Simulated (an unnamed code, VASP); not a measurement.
Ta4H3 in VASP and in the unnamed code

```
CELL_PARAMETERS angstrom
4.18893 0.00000 0.00000
-2.09446 3.62772 0.00000
0.00000 0.00000 7.57441
ATOMIC_POSITIONS crystal
Ta 0.33333 0.66667 0.00000
Ta 0.66667 0.33333 0.00000
Ta 0.00000 0.00000 0.66673
Ta 0.00000 0.00000 0.33327
H 0.00000 0.00000 0.11648
H 0.00000 0.00000 0.88352
H 0.00000 0.00000 0.00000
```

Alike in both runs: functional PBE; k mesh 5 × 5 × 2; occupations gaussian, width 0.2 eV; no spin polarisation.

The unnamed code relaxed the structure, and its values are those at the end. VASP's run is a single point on that final structure, the one shown.

```csv
,VASP,unnamed code
version,VASP 6.6.1,unnamed code
potentials or method,"VASP PAW PBE potentials, release 64 (Ta_pv, H)","scalar-relativistic, plane waves, PAW"
plane-wave cutoff (eV),500,420
valence electrons in the cell,47,55
```

```csv
,VASP,unnamed code,unnamed code less VASP
gap on the k mesh at the Fermi level (eV),none,none,-
pressure (GPa),0.2,0.1,-0.18
rms of the force components (eV/Å),0.002,0.006,+0.0033
```

A gap of «none» marks a metal or a gap that the smearing closes. With one functional, cell and mesh, what is left measures potentials, basis and numerics. VASP's potentials hold 47 valence electrons a cell and the unnamed code's 55, so a difference there can come from the potentials and not from the codes.

The k mesh is coarse, so the values compare programs but aren't converged. Neither program's run includes spin-orbit coupling.

How long it took:

- unnamed code: 18 s of wall time on 1 thread of an Intel Xeon Platinum 8488C (Sapphire Rapids), started by `dft run input.yaml --threads 1 --pin off --max-ram 2560MiB --backend cpu --events-out ev --progress --plain --runs-dir out`.

Each time is that of a single run on a shared host, so it is rough. The unnamed code's time covers its whole relaxation, of 8 steps. The unnamed code was a development build. These times show the scale of the cost.
